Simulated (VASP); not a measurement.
# Mg (Cmcm) in VASP: single point with PBEsol

Aim: the single point of Mg with PBEsol.

Everything below comes from runs of VASP 6.6.1. Logs are shortened: lines on timing, memory, paths and dates and some standing lists are left out, and cuts for length are marked.

## 1. The cell of the first run

Symmetry: Cmcm, No. 63, orthorhombic system. The conventional cell has a = 2.902 Å, b = 5.001 Å, c = 4.717 Å, α = 90.00°, β = 90.00°, γ = 90.00°. Within 3.8 Å of Mg (site symmetry m2m) lie 12 Mg at 2.89 to 2.90 Å.

## 2. Single point, PBEsol

File INCAR:

```
PREC = Accurate ; ENCUT = 520
EDIFF = 1E-6 ; ISMEAR = -1
SIGMA = 0.1 ; LREAL = False
LASPH = True ; NELM = 80
ALGO = Normal ; ISIF = 2
LWAVE = False ; LCHARG = False
GGA = PS ; ISYM = 0
NBANDS = 9
```

File KPOINTS:

```
Automatic mesh
0
Gamma
  15 15 8
  0.5 0.5 0.5
```

File POSCAR:

```
Mg
1.0
    2.8908838122      0.0062347427      0.0000000000
   -1.4400424605      2.5066961921      0.0000000000
    0.0000000000      0.0000000000      4.7168974882
Mg
2
Direct
    0.3329325289      0.6670674711      0.2500000000
    0.6670674711      0.3329325289      0.7500000000
```

Potentials or basis: VASP PAW PBE potentials, release 64 (Mg).

Command:

```bash
$ cat potpaw_PBE.64/Mg/POTCAR > POTCAR
$ mpirun -np 1 vasp_std > vasp.out
```

OUTCAR:

```text
PREC = Accurate
   ENCUT = 520
   EDIFF = 1E-6
   ISMEAR = -1
   LREAL = False
   LASPH = True
   NELM = 80
   ISIF = 2
   GGA = PS
   ISYM = 0

 ion  position               nearest neighbor table
   1  0.333  0.667  0.250-   2 2.89   2 2.89   2 2.89   2 2.89   2 2.89   2 2.89
   2  0.667  0.333  0.750-   1 2.89   1 2.89   1 2.89   1 2.89   1 2.89   1 2.89

IMPORTANT INFORMATION: All symmetrisations will be switched off!
NOSYMM: (Re-)initialisation of all symmetry stuff for point group C_1.

----------------------------------------------------------------------------------------

                                     Primitive cell

  volume of cell :      34.2237

  direct lattice vectors                    reciprocal lattice vectors
     2.890883812  0.006234743  0.000000000     0.345486926  0.198474727  0.000000000
    -1.440042460  2.506696192  0.000000000    -0.000859307  0.398437818  0.000000000
     0.000000000  0.000000000  4.716897488     0.000000000  0.000000000  0.212003759

  length of vectors
     2.890890535  2.890890535  4.716897488     0.398438745  0.398438745  0.212003759

  position of ions in fractional coordinates (direct lattice)
     0.332932529  0.667067471  0.250000000
     0.667067471  0.332932529  0.750000000

  ion indices of the primitive-cell ions
   primitive index   ion index
                 1           1
                 2           2

----------------------------------------------------------------------------------------

 KPOINTS: Automatic mesh

Automatic generation of k-mesh.
 Grid dimensions read from file:
 generate k-points for:   15   15    8

 Generating k-lattice:

  Cartesian coordinates                     Fractional coordinates (reciprocal lattice)
     0.023032462  0.013231648  0.000000000     0.066666667 -0.000000000  0.000000000
    -0.000057287  0.026562521  0.000000000     0.000000000  0.066666667  0.000000000
     0.000000000  0.000000000  0.026500470     0.000000000  0.000000000  0.125000000

  Length of vectors
     0.026562583  0.026562583  0.026500470

  Shift w.r.t. Gamma in fractional coordinates (k-lattice)
     0.500000000  0.500000000  0.500000000

 Subroutine IBZKPT returns following result:
 ===========================================

 Found    900 irreducible k-points:

 Following reciprocal coordinates:
            Coordinates               Weight
  0.033333  0.033333  0.062500      2.000000
 -0.033333 -0.033333  0.062500      2.000000
  0.100000  0.033333  0.062500      2.000000
 -0.100000 -0.033333  0.062500      2.000000
  0.033333  0.100000 -0.062500      2.000000
 -0.033333 -0.100000 -0.062500      2.000000
[... 16 lines left out ...]
  0.433333  0.033333  0.062500      2.000000
 -0.433333 -0.033333  0.062500      2.000000
 [... further k-points ...]
   k-points           NKPTS =    900   k-points in BZ     NKDIM =    900   number of bands    NBANDS=      9
   number of dos      NEDOS =    301   number of ions     NIONS =      2
   total plane-waves  NPLWV =  20736
   dimension x,y,z NGX =    24 NGY =   24 NGZ =   36
   dimension x,y,z NGXF=    48 NGYF=   48 NGZF=   72
   ions per type =               2
   NGX,Y,Z   is equivalent  to a cutoff of  13.80, 13.80, 12.69 a.u.
   NGXF,Y,Z  is equivalent  to a cutoff of  27.60, 27.60, 25.38 a.u.
 SYSTEM =  unknown system
   PREC   = accura    normal or accurate (medium, high low for compatibility)
   ISTART =      0    job   : 0-new  1-cont  2-samecut
   ICHARG =      2    charge: 1-file 2-atom 10-const
   ISPIN  =      1    spin polarized calculation?
   LNONCOLLINEAR =      F non collinear calculations
   LSORBIT =      F    spin-orbit coupling
   LASPH  =      T    aspherical Exc in radial PAW
   ENCUT  =  520.0 eV  38.22 Ry    6.18 a.u.   5.38  5.38  8.77*2*pi/ulx,y,z
   NELM   =     80;   NELMIN=  2; NELMDL= -5     # of ELM steps
   EDIFF  = 0.1E-05   stopping-criterion for ELM
   LREAL  =      F    real-space projection
   EDIFFG = 0.1E-04   stopping-criterion for IOM
   NSW    =      0    number of steps for IOM
   IBRION =     -1    ionic relax: 0-MD 1-quasi-New 2-CG
   NFREE  =      0    steps in history (QN), initial steepest desc. (CG)
   ISIF   =      2    stress and relaxation
   ISYM   =      0    0-nonsym 1-usesym 2-fastsym
   POTIM  = 0.5000    time-step for ionic-motion
   TEBEG  =    0.0;   TEEND  =   0.0 temperature during run
   PSTRESS=    0.0 pullay stress
   NELECT =       4.0000    total number of electrons
   NUPDOWN=      -1.0000    fix difference up-down
   EMIN   =  10.00;   EMAX   =-10.00  energy-range for DOS
   EFERMI =   0.00;   METHOD = LEGACY
   ISMEAR =    -1;   SIGMA  =   0.10  broadening in eV -4-tet -1-fermi 0-gaus
   EFERMI_NEDOS =   21; number of points for ismear=-14 and -15
   IALGO  =     38    algorithm
   IMIX   =      4    mixing-type and parameters
     AMIX     =   0.40;   BMIX     =  1.00
     AMIX_MAG =   1.60;   BMIX_MAG =  1.00
  volume/ion in A,a.u.               =      17.11       115.48
  Fermi-wavevector in a.u.,A,eV,Ry     =   0.800423  1.512579  8.716930  0.640676
  Thomas-Fermi vector in A             =   1.907715
   LORBIT       =      0    0 simple, 1 ext, 2 COOP (PROOUT), +10 PAW based schemes
   GGA     = PS    functional components
   LHFCALC =     F    Hartree Fock is set to
   AEXX    =    0.0000 exact exchange contribution
   IVDW    =     0    specifies the selected vdW correction
   LEPSILON=     F    determine dielectric tensor
   LRPA    =     F    only Hartree local field effects (RPA)
 non-spin polarized calculation
  energy-cutoff  :      520.00
  volume of cell :       34.22
 maximum number of plane-waves:       945
 NGX is ok and might be reduce to    24

 number of electron       4.0000000 magnetization

 Free energy of the ion-electron system (eV)
  ---------------------------------------------------
  ext. energy  EPLUGINS =         0.00000000
  ---------------------------------------------------
  free energy    TOTEN  =        -2.98171374 eV

  energy without entropy =       -2.95914518  energy(sigma->0) =       -2.97042946

 E-fermi :   4.3307     XC(G=0):  -9.5106

 val. band max:        4.3188582853   @ k =   0.3667   0.0333   0.0625
 cond. band min:       4.3411425389   @ k =   0.5000  -0.1000   0.3125
 fundamental gap:      0.0222842535
 Fermi energy:         4.3306577068

 k-point     1 :       0.0333    0.0333    0.0625
  band No.  band energies     occupation
      1      -3.8704      2.00000
      2       1.7575      2.00000
      3       3.5909      1.99878
      4      15.5774      0.00000
      5      16.1715      0.00000
      6      17.9113      0.00000
      7      17.9644      0.00000
      8      18.6078      0.00000
      9      20.7884      0.00000

 k-point     2 :      -0.0333   -0.0333    0.0625
  band No.  band energies     occupation
      1      -3.8704      2.00000
      2       1.7575      2.00000
      3       3.5909      1.99878
      4      15.5774      0.00000
      5      16.1715      0.00000
      6      17.9113      0.00000
      7      17.9644      0.00000
      8      18.6078      0.00000
      9      20.7892      0.00000

 k-point     3 :       0.1000    0.0333    0.0625
  band No.  band energies     occupation
      1      -3.6048      2.00000
      2       1.9970      2.00000
      3       3.8322      1.98641
      4      13.4020      0.00000
      5      14.9322      0.00000
      6      16.8906      0.00000
      7      18.2118      0.00000
      8      19.0104      0.00000
      9      19.3303      0.00000

 k-point     4 :      -0.1000   -0.0333    0.0625
  band No.  band energies     occupation
      1      -3.6048      2.00000
      2       1.9970      2.00000
      3       3.8322      1.98641
      4      13.4020      0.00000
      5      14.9322      0.00000
      6      16.8906      0.00000
      7      18.2118      0.00000
      8      19.0104      0.00000
      9      19.3303      0.00000

 k-point     5 :       0.0333    0.1000   -0.0625
  band No.  band energies     occupation
      1      -3.6048      2.00000
      2       1.9970      2.00000
      3       3.8322      1.98641
      4      13.4020      0.00000
      5      14.9322      0.00000
      6      16.8906      0.00000
      7      18.2118      0.00000
      8      19.0104      0.00000
      9      19.3303      0.00000

 k-point     6 :      -0.0333   -0.1000   -0.0625
  band No.  band energies     occupation
      1      -3.6048      2.00000
      2       1.9970      2.00000
      3       3.8322      1.98641
      4      13.4020      0.00000
      5      14.9322      0.00000
      6      16.8906      0.00000
      7      18.2118      0.00000
      8      19.0104      0.00000
      9      19.3303      0.00000
[... 169 lines left out ...]
 k-point    21 :       0.0333    0.3667   -0.0625
  band No.  band energies     occupation
      1      -0.4925      2.00000
      2       4.3189      1.05893
      3       5.1053      0.00086
      4       7.1210      0.00000
      5       9.8267      0.00000
      6      11.1251      0.00000
      7      13.1870      0.00000
      8      16.1888      0.00000
      9      16.9770      0.00000

 k-point    22 :      -0.0333   -0.3667   -0.0625
  band No.  band energies     occupation
      1      -0.4925      2.00000
      2       4.3189      1.05893
      3       5.1053      0.00086
      4       7.1210      0.00000
      5       9.8267      0.00000
      6      11.1251      0.00000
      7      13.1870      0.00000
      8      16.1888      0.00000
      9      16.9770      0.00000

 k-point    23 :       0.4333    0.0333    0.0625
  band No.  band energies     occupation
      1       0.7576      2.00000
      2       2.9509      2.00000
      3       6.1154      0.00000
      4       8.0481      0.00000
      5       8.2366      0.00000
      6       9.8569      0.00000
      7      12.8580      0.00000
      8      15.8041      0.00000
      9      16.7404      0.00000

 k-point    24 :      -0.4333   -0.0333    0.0625
  band No.  band energies     occupation
      1       0.7576      2.00000
      2       2.9509      2.00000
      3       6.1154      0.00000
      4       8.0481      0.00000
      5       8.2366      0.00000
      6       9.8569      0.00000
      7      12.8580      0.00000
      8      15.8041      0.00000
      9      16.7404      0.00000

 [... further k-points ...]

------------------------ aborting loop because EDIFF is reached ----------------------------------------

  FORCE on cell =-STRESS in cart. coord.  units (eV):
  Direction    XX          YY          ZZ          XY          YZ          ZX
  --------------------------------------------------------------------------------------
  -------------------------------------------------------------------------------------
  Total        3.7881128      3.8132781      3.8066913      0.0217938      0.0000000     -0.0000000
  in kB      177.3401057    178.5182187    178.2098556      1.0202766      0.0000002     -0.0000007
  external PRESSURE =     178.0227267 kB  Pullay stress =       0.0000000 kB

 VOLUME and BASIS-vectors are now :
 -----------------------------------------------------------------------------
  energy-cutoff  :      520.00
  volume of cell :       34.22
      direct lattice vectors                 reciprocal lattice vectors
     2.890883812  0.006234743  0.000000000     0.345486926  0.198474727  0.000000000
    -1.440042460  2.506696192  0.000000000    -0.000859307  0.398437818  0.000000000
     0.000000000  0.000000000  4.716897488     0.000000000  0.000000000  0.212003759

 POSITION                                       TOTAL-FORCE (eV/Angst)
 -----------------------------------------------------------------------------------
      0.00186      1.67421      1.17922        -0.006944      0.004009      0.000000
      1.44898      0.83872      3.53767         0.006944     -0.004009     -0.000000
 -----------------------------------------------------------------------------------
    total drift:                                0.000000      0.000000     -0.000000

  FREE ENERGIE OF THE ION-ELECTRON SYSTEM (eV)
  ---------------------------------------------------
  free  energy   TOTEN  =        -2.9817137407 eV

  energy  without entropy=       -2.9591451834  energy(sigma->0) =       -2.97042946
```

Wall time 95 s (1 thread of Intel Xeon 8481C, shared host); peak memory 0.38 GiB.

What came out:

```
Free energy            : -2.9817 eV
Pressure               : 17.8 GPa
Largest force          : 0.008 eV/Å
Band gap on the k mesh : zero (bands 2 and 3 overlap by 1.57 eV)
```

Forces in eV/Å, atoms in the order of the input:
```
Mg  -0.007  0.004  0.000
Mg   0.007 -0.004  0.000
```

Caveat: the cell stands under pressure; the PAW data sets were made with another functional, which shifts forces and pressure a little.

The gap in the log of VASP goes by the Fermi energy; the results here count the filled bands.